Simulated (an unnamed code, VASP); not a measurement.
**One calculation of ZrH4, two programs**

```
CELL_PARAMETERS angstrom
3.08639 0.00000 0.00000
-1.54319 2.67289 0.00000
0.00000 0.00000 6.57794
ATOMIC_POSITIONS crystal
Zr 0.00000 0.00000 0.50000
H 0.33333 0.66667 0.81493
H 0.33333 0.66667 0.18507
H 0.66667 0.33333 0.18507
H 0.66667 0.33333 0.81493
```

Alike in both runs: task relaxation of cell and atoms; functional PBE; k mesh 6 × 6 × 4; occupations gaussian, width 0.1 eV; no spin polarisation.

|  | VASP | unnamed code |
| --- | --- | --- |
| version | VASP 6.6.1 | unnamed code |
| potentials or method | VASP PAW PBE potentials, release 64 (Zr_sv, H), cutoff 600 eV | scalar-relativistic, plane waves, PAW |
| valence electrons in the cell | 16 | 16 |

```tsv
	VASP	unnamed code	unnamed code less VASP
gap on the k mesh at the Fermi level, each at its own relaxed structure (eV)	none	none	-
relaxed volume (Å³/atom)	7.32	7.30	-0.015
relaxed cell length with the largest relative difference (Å)	4.113	4.099	-0.0147
```

A gap of «none» marks a metal or a gap that the smearing closes.

The k mesh is coarse, so the values compare programs but aren't converged. Noted on VASP's run: the volume moved by over 15 %.

Cost of the runs:

- unnamed code: 8.6 s of wall time on 1 thread of an Intel Xeon 6975P-C (Granite Rapids), started by `dft run input.yaml --threads 1 --pin off --max-ram 2048MiB --backend cpu --events-out ev --progress --plain --runs-dir out`.

Each time is that of a single run on a shared host, so it is rough. The unnamed code's time covers its whole relaxation, of 14 steps. The unnamed code was a development build.
